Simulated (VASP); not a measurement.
# Al in VASP: a series of runs

Al is run at these levels: LDA; tasks: single point, relaxation of the atoms.

All numbers are computed with VASP 6.6.1; they aren't measurements. Logs are shortened: lines on timing, memory, paths and dates and some standing lists are left out, and cuts for length are marked.

### Step 1. The cell of the first run

The cell holds a slab with vacuum, 5 atoms: a = 2.817 Å, b = 3.983 Å, c = 21.633 Å, α = 90.00°, β = 90.00°, γ = 90.00°.

### Step 2. Single point, LDA

File INCAR:

```
ALGO = Normal ; DIPOL = 0.5 0.5 0.500
EDIFF = 1E-6 ; ENCUT = 400
GGA = CA ; GGA_COMPAT = False
IDIPOL = 3 ; ISIF = 2
ISMEAR = -1 ; LASPH = True
LCHARG = True ; LDIPOL = True
LELF = True ; LREAL = False
LVACPOTAV = True ; LVHAR = True
LWAVE = False ; NBANDS = 16
NELM = 120 ; NELMDL = -8
PREC = Accurate ; SIGMA = 0.08
```

File KPOINTS:

```
k-points
0
Gamma
  14 10 1
```

File POSCAR:

```
Al
1.0
    2.8165331402      0.0000000000      0.0000000000
    0.0000000000      3.9831793658      0.0000000000
    0.0000000000      0.0000000000     21.6331000000
Al
5
Direct
    0.0000000000      0.0000000000      0.3733999872
    0.5000000000      0.5000000000      0.4349024041
    0.0000000000      0.0000000000      0.5000000000
    0.5000000000      0.5000000000      0.5650975959
    0.0000000000      0.0000000000      0.6266000129
```

Potentials or basis: VASP PAW LDA potentials, release 64 (Al).

Started as:

```
> cat potpaw_LDA.64/Al/POTCAR > POTCAR
> mpirun -np 1 vasp_std > vasp.out
```

OUTCAR:

```text
EDIFF = 1E-6
   ENCUT = 400
   GGA = CA
   ISIF = 2
   ISMEAR = -1
   LASPH = True
   LREAL = False
   NELM = 120
   NELMDL = -8
   PREC = Accurate

 ion  position               nearest neighbor table
   1  0.000  0.000  0.373-   3 2.74   2 2.78   2 2.78   2 2.78   2 2.78
   2  0.500  0.500  0.435-   1 2.78   1 2.78   1 2.78   1 2.78   4 2.82   3 2.82   3 2.82   3 2.82
                             3 2.82
   3  0.000  0.000  0.500-   1 2.74   5 2.74   4 2.82   2 2.82   2 2.82   4 2.82   2 2.82   4 2.82
                             2 2.82   4 2.82
   4  0.500  0.500  0.565-   5 2.78   5 2.78   5 2.78   5 2.78   2 2.82   3 2.82   3 2.82   3 2.82
                             3 2.82
   5  0.000  0.000  0.627-   3 2.74   4 2.78   4 2.78   4 2.78   4 2.78

  LATTYP: Found a simple orthorhombic cell.
 ALAT       =     2.8165331402
 B/A-ratio  =     1.4142135624
 C/A-ratio  =     7.6807546452

  Lattice vectors:

 A1 = (   2.8165331402,   0.0000000000,   0.0000000000)
 A2 = (   0.0000000000,   3.9831793658,   0.0000000000)
 A3 = (   0.0000000000,   0.0000000000,  21.6331000000)

Analysis of symmetry for initial positions (statically):
=====================================================================
 Subroutine PRICEL returns:
 Original cell was already a primitive cell.

 Routine SETGRP: Setting up the symmetry group for a
 simple orthorhombic supercell.

 Subroutine GETGRP returns: Found  8 space group operations
 (whereof  8 operations were pure point group operations)
 out of a pool of  8 trial point group operations.

The static configuration has the point symmetry D_2h.

Analysis of symmetry for dynamics (positions and initial velocities):
=====================================================================
 Subroutine PRICEL returns:
 Original cell was already a primitive cell.

 Routine SETGRP: Setting up the symmetry group for a
 simple orthorhombic supercell.

 Subroutine GETGRP returns: Found  8 space group operations
 (whereof  8 operations were pure point group operations)
 out of a pool of  8 trial point group operations.

The dynamic configuration has the point symmetry D_2h.

 Subroutine INISYM returns: Found  8 space group operations
 (whereof  8 operations are pure point group operations),
 and found     1 'primitive' translations

----------------------------------------------------------------------------------------

                                     Primitive cell

  volume of cell :     242.6965

  direct lattice vectors                    reciprocal lattice vectors
[... 100 lines left out ...]
   ISYM   =      2    0-nonsym 1-usesym 2-fastsym
   POTIM  = 0.5000    time-step for ionic-motion
   TEBEG  =    0.0;   TEEND  =   0.0 temperature during run
   PSTRESS=    0.0 pullay stress
   NELECT =      15.0000    total number of electrons
   NUPDOWN=      -1.0000    fix difference up-down
   EMIN   =  10.00;   EMAX   =-10.00  energy-range for DOS
   EFERMI =   0.00;   METHOD = LEGACY
   ISMEAR =    -1;   SIGMA  =   0.08  broadening in eV -4-tet -1-fermi 0-gaus
   EFERMI_NEDOS =   21; number of points for ismear=-14 and -15
   IALGO  =     38    algorithm
   IMIX   =      4    mixing-type and parameters
     AMIX     =   0.40;   BMIX     =  1.00
     AMIX_MAG =   1.60;   BMIX_MAG =  1.00
  volume/ion in A,a.u.               =      48.54       327.56
  Fermi-wavevector in a.u.,A,eV,Ry     =   0.647268  1.223159  5.700239  0.418956
  Thomas-Fermi vector in A             =   1.715521
   LORBIT       =      0    0 simple, 1 ext, 2 COOP (PROOUT), +10 PAW based schemes
   GGA     = CA    functional components
   LHFCALC =     F    Hartree Fock is set to
   AEXX    =    0.0000 exact exchange contribution
   IVDW    =     0    specifies the selected vdW correction
   LEPSILON=     F    determine dielectric tensor
   LRPA    =     F    only Hartree local field effects (RPA)
 non-spin polarized calculation
  energy-cutoff  :      400.00
  volume of cell :      242.70
 maximum number of plane-waves:      4458
   NGX =  9   NGY = 13   NGZ = 71

 number of electron      15.0000000 magnetization

 dipolmoment           0.000000      0.000000     -0.000000 electrons x Angstroem

 Free energy of the ion-electron system (eV)
  ---------------------------------------------------
  ext. energy  EPLUGINS =         0.00000000
  ---------------------------------------------------
  free energy    TOTEN  =       -19.38997708 eV

  energy without entropy =      -19.35466831  energy(sigma->0) =      -19.37232270

 E-fermi :  -0.0156     XC(G=0):  -4.4026

 val. band max:       -0.0431126066   @ k =   0.0000   0.5000   0.0000
 cond. band min:      -0.0075653603   @ k =   0.2857   0.0000   0.0000
 fundamental gap:      0.0355472463
 Fermi energy:        -0.0156484552

 k-point     1 :       0.0000    0.0000    0.0000
  band No.  band energies     occupation
      1     -10.9430      2.00000
      2      -9.1629      2.00000
      3      -6.4103      2.00000
      4      -3.4968      2.00000
      5      -2.6015      2.00000
      6      -1.1129      2.00000
[... 433 lines left out ...]
      3      -4.5346      2.00000
      4      -4.0745      2.00000
      5      -2.0182      2.00000
      6      -1.2211      2.00000
[... 8 lines left out ...]
     15       4.7112      0.00000
     16       4.9533      0.00000

 [... further k-points ...]

------------------------ aborting loop because EDIFF is reached ----------------------------------------

  FORCE on cell =-STRESS in cart. coord.  units (eV):
  Direction    XX          YY          ZZ          XY          YZ          ZX
  --------------------------------------------------------------------------------------
  -------------------------------------------------------------------------------------
  Total       -1.5235575     -0.9166209      0.0442921      0.0000000      0.0000000      0.0000000
  in kB      -10.0578685     -6.0511348      0.2923970      0.0000000      0.0000000      0.0000000
  external PRESSURE =      -5.2722021 kB  Pullay stress =       0.0000000 kB

 VOLUME and BASIS-vectors are now :
 -----------------------------------------------------------------------------
  energy-cutoff  :      400.00
  volume of cell :      242.70
      direct lattice vectors                 reciprocal lattice vectors
     2.816533140  0.000000000  0.000000000     0.355046417  0.000000000  0.000000000
     0.000000000  3.983179366  0.000000000     0.000000000  0.251055729  0.000000000
     0.000000000  0.000000000 21.633100000     0.000000000  0.000000000  0.046225460

 POSITION                                       TOTAL-FORCE (eV/Angst)
 -----------------------------------------------------------------------------------
      0.00000      0.00000      8.07780         0.000000      0.000000     -0.008394
      1.40827      1.99159      9.40829         0.000000      0.000000     -0.002134
      0.00000      0.00000     10.81655         0.000000      0.000000      0.000000
      1.40827      1.99159     12.22481         0.000000      0.000000      0.002134
      0.00000      0.00000     13.55530         0.000000     -0.000000      0.008394
 -----------------------------------------------------------------------------------
    total drift:                               -0.000000     -0.000000     -0.000000

  FREE ENERGIE OF THE ION-ELECTRON SYSTEM (eV)
  ---------------------------------------------------
  free  energy   TOTEN  =       -19.3899770849 eV

  energy  without entropy=      -19.3546683102  energy(sigma->0) =      -19.37232270

 vacuum level on the upper side and lower side of the slab         4.122         4.122
```

OSZICAR:

```text
N       E                     dE             d eps       ncg     rms          rms(c)
DAV:   1     0.311172336429E+02    0.31117E+02   -0.37326E+03  1536   0.511E+02
DAV:   2    -0.186014530068E+02   -0.49719E+02   -0.44516E+02  2240   0.992E+01
DAV:   3    -0.205331070187E+02   -0.19317E+01   -0.18997E+01  2064   0.208E+01
[... 16 lines left out ...]
DAV:  20    -0.193899354606E+02   -0.18173E-04   -0.21177E-06  1792   0.304E-03    0.888E-04
DAV:  21    -0.193899579673E+02   -0.22507E-04   -0.22552E-06  1624   0.294E-03    0.137E-03
DAV:  22    -0.193899702208E+02   -0.12253E-04   -0.46536E-07  1512   0.188E-03    0.563E-04
DAV:  23    -0.193899761923E+02   -0.59715E-05   -0.36293E-07  1536   0.109E-03    0.221E-04
DAV:  24    -0.193899770849E+02   -0.89264E-06   -0.37443E-08  1288   0.483E-04
   1 F= -.19389977E+02 E0= -.19372323E+02  d E =-.353088E-01
```

Wall time 3.6 min (1 thread of Intel Xeon (Emerald Rapids), shared host); peak memory 0.25 GiB.

What came out:

* Free energy: -19.3900 eV
* Largest force: 0.008 eV/Å
* Band gap on the k mesh: zero (an odd number of electrons rules out a gap without spin polarisation)

Forces on the atoms (eV/Å):
```
Al   0.000  0.000 -0.008
Al   0.000  0.000 -0.002
Al   0.000  0.000  0.000
Al   0.000  0.000  0.002
Al   0.000  0.000  0.008
```

### Step 3. Relaxation of the atoms, LDA

File INCAR:

```
SYSTEM = Al
  PREC = Accurate
  ENCUT = 520
  EDIFF = 1E-6
  ISMEAR = -1
  SIGMA = 0.08
  LREAL = .False.
  LASPH = .True.
  NELM = 100
  ALGO = Normal
  ISIF = 2
  LWAVE = .False.
  LCHARG = .False.
  LDIPOL = .True.
  IDIPOL = 3
  DIPOL = 0.5 0.5 0.500
  IBRION = 2
  NSW = 32
  EDIFFG = -0.01
  KPAR = 4
```

File KPOINTS:

```
regular mesh
0
Gamma
  14 10 1
  0 0 0
```

POSCAR is that of step 2.

Potentials or basis: VASP PAW LDA potentials, release 64 (Al).

Started as:

```
> cat potpaw_LDA.64/Al/POTCAR > POTCAR
> mpirun -np 4 vasp_std > vasp.out
```

OUTCAR:

```text
SYSTEM = Al
   PREC = Accurate
   ENCUT = 520
   EDIFF = 1E-6
   ISMEAR = -1
   LREAL = .False.
   LASPH = .True.
   NELM = 100
   ISIF = 2
   IBRION = 2
   NSW = 32
   EDIFFG = -0.01

 ion  position               nearest neighbor table
   1  0.000  0.000  0.373-   3 2.74   2 2.78   2 2.78   2 2.78   2 2.78
   2  0.500  0.500  0.435-   1 2.78   1 2.78   1 2.78   1 2.78   4 2.82   3 2.82   3 2.82   3 2.82
                             3 2.82
   3  0.000  0.000  0.500-   1 2.74   5 2.74   4 2.82   2 2.82   2 2.82   4 2.82   2 2.82   4 2.82
                             2 2.82   4 2.82
   4  0.500  0.500  0.565-   5 2.78   5 2.78   5 2.78   5 2.78   2 2.82   3 2.82   3 2.82   3 2.82
                             3 2.82
   5  0.000  0.000  0.627-   3 2.74   4 2.78   4 2.78   4 2.78   4 2.78

  LATTYP: Found a simple orthorhombic cell.
 ALAT       =     2.8165331402
 B/A-ratio  =     1.4142135624
 C/A-ratio  =     7.6807546452

  Lattice vectors:

 A1 = (   2.8165331402,   0.0000000000,   0.0000000000)
 A2 = (   0.0000000000,   3.9831793658,   0.0000000000)
 A3 = (   0.0000000000,   0.0000000000,  21.6331000000)

Analysis of symmetry for initial positions (statically):
=====================================================================
 Subroutine PRICEL returns:
 Original cell was already a primitive cell.

 Routine SETGRP: Setting up the symmetry group for a
 simple orthorhombic supercell.

 Subroutine GETGRP returns: Found  8 space group operations
 (whereof  8 operations were pure point group operations)
 out of a pool of  8 trial point group operations.

The static configuration has the point symmetry D_2h.

Analysis of symmetry for dynamics (positions and initial velocities):
=====================================================================
 Subroutine PRICEL returns:
 Original cell was already a primitive cell.

 Routine SETGRP: Setting up the symmetry group for a
 simple orthorhombic supercell.

 Subroutine GETGRP returns: Found  8 space group operations
 (whereof  8 operations were pure point group operations)
 out of a pool of  8 trial point group operations.

The dynamic configuration has the point symmetry D_2h.

 Subroutine INISYM returns: Found  8 space group operations
 (whereof  8 operations are pure point group operations),
 and found     1 'primitive' translations

----------------------------------------------------------------------------------------

                                     Primitive cell

  volume of cell :     242.6965

  direct lattice vectors                    reciprocal lattice vectors
     2.816533140  0.000000000  0.000000000     0.355046417  0.000000000  0.000000000
     0.000000000  3.983179366  0.000000000     0.000000000  0.251055729  0.000000000
     0.000000000  0.000000000 21.633100000     0.000000000  0.000000000  0.046225460

  length of vectors
     2.816533140  3.983179366 21.633100000     0.355046417  0.251055729  0.046225460

  position of ions in fractional coordinates (direct lattice)
     0.000000000  0.000000000  0.373399987
     0.500000000  0.500000000  0.434902404
     0.000000000  0.000000000  0.500000000
     0.500000000  0.500000000  0.565097596
     0.000000000  0.000000000  0.626600013

  ion indices of the primitive-cell ions
   primitive index   ion index
                 1           1
                 2           2
                 3           3
                 4           4
[... 66 lines left out ...]
   ICHARG =      2    charge: 1-file 2-atom 10-const
   ISPIN  =      1    spin polarized calculation?
   LNONCOLLINEAR =      F non collinear calculations
   LSORBIT =      F    spin-orbit coupling
   LASPH  =      T    aspherical Exc in radial PAW
   ENCUT  =  520.0 eV  38.22 Ry    6.18 a.u.   5.24  7.41 40.22*2*pi/ulx,y,z
   NELM   =    100;   NELMIN=  2; NELMDL= -5     # of ELM steps
   EDIFF  = 0.1E-05   stopping-criterion for ELM
   LREAL  =      F    real-space projection
   EDIFFG = -.1E-01   stopping-criterion for IOM
   NSW    =     32    number of steps for IOM
   IBRION =      2    ionic relax: 0-MD 1-quasi-New 2-CG
   NFREE  =      1    steps in history (QN), initial steepest desc. (CG)
   ISIF   =      2    stress and relaxation
   ISYM   =      2    0-nonsym 1-usesym 2-fastsym
   POTIM  = 0.5000    time-step for ionic-motion
   TEBEG  =    0.0;   TEEND  =   0.0 temperature during run
   PSTRESS=    0.0 pullay stress
   NELECT =      15.0000    total number of electrons
   NUPDOWN=      -1.0000    fix difference up-down
   EMIN   =  10.00;   EMAX   =-10.00  energy-range for DOS
   EFERMI =   0.00;   METHOD = LEGACY
   ISMEAR =    -1;   SIGMA  =   0.08  broadening in eV -4-tet -1-fermi 0-gaus
   EFERMI_NEDOS =   21; number of points for ismear=-14 and -15
   IALGO  =     38    algorithm
   IMIX   =      4    mixing-type and parameters
     AMIX     =   0.40;   BMIX     =  1.00
     AMIX_MAG =   1.60;   BMIX_MAG =  1.00
  volume/ion in A,a.u.               =      48.54       327.56
  Fermi-wavevector in a.u.,A,eV,Ry     =   0.647268  1.223159  5.700239  0.418956
  Thomas-Fermi vector in A             =   1.715521
   LORBIT       =      0    0 simple, 1 ext, 2 COOP (PROOUT), +10 PAW based schemes
   GGA     = CA    functional components
   LHFCALC =     F    Hartree Fock is set to
   AEXX    =    0.0000 exact exchange contribution
   IVDW    =     0    specifies the selected vdW correction
   LEPSILON=     F    determine dielectric tensor
   LRPA    =     F    only Hartree local field effects (RPA)
 conjugate gradient relaxation of ions
 non-spin polarized calculation
  energy-cutoff  :      520.00
  volume of cell :      242.70
 maximum number of plane-waves:      6566
 NGX is ok and might be reduce to    24

 number of electron      15.0000000 magnetization

 dipolmoment           0.000000      0.000000     -0.000000 electrons x Angstroem

 Free energy of the ion-electron system (eV)
  ---------------------------------------------------
  ext. energy  EPLUGINS =         0.00000000
  ---------------------------------------------------
  free energy    TOTEN  =       -19.39018057 eV

  energy without entropy =      -19.35487306  energy(sigma->0) =      -19.37252681

 E-fermi :  -0.0157     XC(G=0):  -4.4025

 val. band max:       -0.0431640659   @ k =   0.0000   0.5000   0.0000
 cond. band min:      -0.0076320540   @ k =   0.2857   0.0000   0.0000
 fundamental gap:      0.0355320118
 Fermi energy:        -0.0157128354

 k-point     1 :       0.0000    0.0000    0.0000
  band No.  band energies     occupation
      1     -10.9431      2.00000
      2      -9.1630      2.00000
      3      -6.4103      2.00000
      4      -3.4969      2.00000
      5      -2.6015      2.00000
      6      -1.1130      2.00000
      7      -0.9601      1.99999
      8      -0.7717      1.99984
      9       0.6810      0.00033
     10       1.7628      0.00000
     11       2.0887      0.00000
[... 309 lines left out ...]
 k-point    24 :       0.5000    0.2000    0.0000
  band No.  band energies     occupation
      1      -6.0974      2.00000
      2      -5.9684      2.00000
      3      -4.5347      2.00000
      4      -4.0746      2.00000
      5      -2.0182      2.00000
      6      -1.2212      2.00000
      7      -0.7706      1.99984
      8      -0.6062      1.99875
      9       0.5826      0.00113
     10       0.9899      0.00001
     11       1.2317      0.00000

 [... further k-points ...]

------------------------ aborting loop because EDIFF is reached ----------------------------------------

 vacuum level on the upper side and lower side of the slab       (xc-potential included)        -0.135        -0.135

  FORCE on cell =-STRESS in cart. coord.  units (eV):
  Direction    XX          YY          ZZ          XY          YZ          ZX
  --------------------------------------------------------------------------------------
  -------------------------------------------------------------------------------------
  Total       -1.5174092     -0.9107923      0.0492488      0.0000000      0.0000000      0.0000000
  in kB      -10.0172800     -6.0126570      0.3251191      0.0000000      0.0000000      0.0000000
  external PRESSURE =      -5.2349393 kB  Pullay stress =       0.0000000 kB

 VOLUME and BASIS-vectors are now :
 -----------------------------------------------------------------------------
  energy-cutoff  :      520.00
  volume of cell :      242.70
      direct lattice vectors                 reciprocal lattice vectors
     2.816533140  0.000000000  0.000000000     0.355046417  0.000000000  0.000000000
     0.000000000  3.983179366  0.000000000     0.000000000  0.251055729  0.000000000
     0.000000000  0.000000000 21.633100000     0.000000000  0.000000000  0.046225460

 POSITION                                       TOTAL-FORCE (eV/Angst)
 -----------------------------------------------------------------------------------
      0.00000      0.00000      8.07780         0.000000      0.000000     -0.008390
      1.40827      1.99159      9.40829        -0.000000      0.000000     -0.002384
      0.00000      0.00000     10.81655         0.000000      0.000000      0.000000
      1.40827      1.99159     12.22481         0.000000      0.000000      0.002384
      0.00000      0.00000     13.55530         0.000000      0.000000      0.008390
 -----------------------------------------------------------------------------------
    total drift:                               -0.000000     -0.000000     -0.000000

  FREE ENERGIE OF THE ION-ELECTRON SYSTEM (eV)
  ---------------------------------------------------
  free  energy   TOTEN  =       -19.3901805668 eV

  energy  without entropy=      -19.3548730631  energy(sigma->0) =      -19.37252681

 reached required accuracy - stopping structural energy minimisation

 vacuum level on the upper side and lower side of the slab         4.042         4.042
```

Run time: 65 s. Hardware: 4 MPI ranks of Oxide Virtual Turin-like, shared host; peak memory 0.29 GiB.

What came out:

* Free energy: -19.3902 eV
* Largest force after relaxing: 0.008 eV/Å
* Band gap on the k mesh: zero (an odd number of electrons rules out a gap without spin polarisation)

Forces in eV/Å, atoms in the order of the input:
```
Al   0.000  0.000 -0.008
Al   0.000  0.000 -0.002
Al   0.000  0.000  0.000
Al   0.000  0.000  0.002
Al   0.000  0.000  0.008
```

Final structure:
```
Al
1.0
     2.81653    0.00000    0.00000
     0.00000    3.98318    0.00000
     0.00000    0.00000   21.63310
Al
5
Direct
  0.00000 0.00000 0.37340
  0.50000 0.50000 0.43490
  0.00000 0.00000 0.50000
  0.50000 0.50000 0.56510
  0.00000 0.00000 0.62660
```

Levels at points of the mesh, in eV from the Fermi level:
```csv
k point,band 5,band 6,band 7,band 8,band 9,band 10
"(0.00, 0.00, 0.00)",-2.59,-1.10,-0.94,-0.76,0.70,1.78
"(0.50, 0.00, 0.00)",-2.29,-1.50,0.64,1.45,1.58,1.73
"(0.00, 0.50, 0.00)",-4.62,-3.61,-2.07,-0.03,0.89,2.95
"(0.50, 0.50, 0.00)",-2.81,-2.77,-2.61,-1.38,-0.75,0.52
```

Caveat: the relaxation stopped at its first step, so nothing moved.

The gap in the log of VASP goes by the Fermi energy; the results here count the filled bands.